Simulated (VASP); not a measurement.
Input of a VASP 6.6.1 run:

File INCAR:

```
  PREC = Accurate
  ENCUT = 560
  EDIFF = 1E-6
  ISMEAR = -1
  SIGMA = 0.02
  LREAL = F
  LASPH = T
  NELM = 120
  ALGO = Normal
  ISIF = 2
  LWAVE = F
  LCHARG = T
  GGA = PE
  LELF = T
  LVHAR = T
  NBANDS = 51
  GGA_COMPAT = F
```

Contents of KPOINTS:

```
regular mesh
0
Gamma
  6 6 6
```

POSCAR

```
GaB3As4
1.0
    5.0210048635      0.0000000000      0.0000000000
    0.0000000000      5.0210048635      0.0000000000
    0.0000000000      0.0000000000      5.0210048635
B As Ga
3 4 1
Direct
    0.5000000000      0.0000000000      0.0000000000
    0.0000000000      0.5000000000      0.0000000000
    0.0000000000      0.0000000000      0.5000000000
    0.7656821463      0.2343178537      0.2343178537
    0.2343178537      0.7656821463      0.2343178537
    0.2343178537      0.2343178537      0.7656821463
    0.7656821463      0.7656821463      0.7656821463
    0.5000000000      0.5000000000      0.5000000000
```

Potentials or basis: VASP PAW PBE potentials, release 64 (B, As_d, Ga_d).

Launch:

```console
$ cat potpaw_PBE.64/B/POTCAR potpaw_PBE.64/As_d/POTCAR potpaw_PBE.64/Ga_d/POTCAR > POTCAR
$ mpirun -np 1 vasp_std > vasp.out
```

(1) What does it give for the band gap on the k mesh?

(2) Predict the largest force.

Answers

(1) 0.53 eV.

(2) 0.220 eV/Å.

Caveat: semilocal functionals underestimate gaps, and a narrow one can read as zero.

Timing: the PBE single point behind this (8 atoms in its input) took 1.7 min (wall time) on one MPI rank of Intel Xeon Platinum 8124M (Skylake/Cascade Lake). The host was shared with other jobs, which can slow a run.
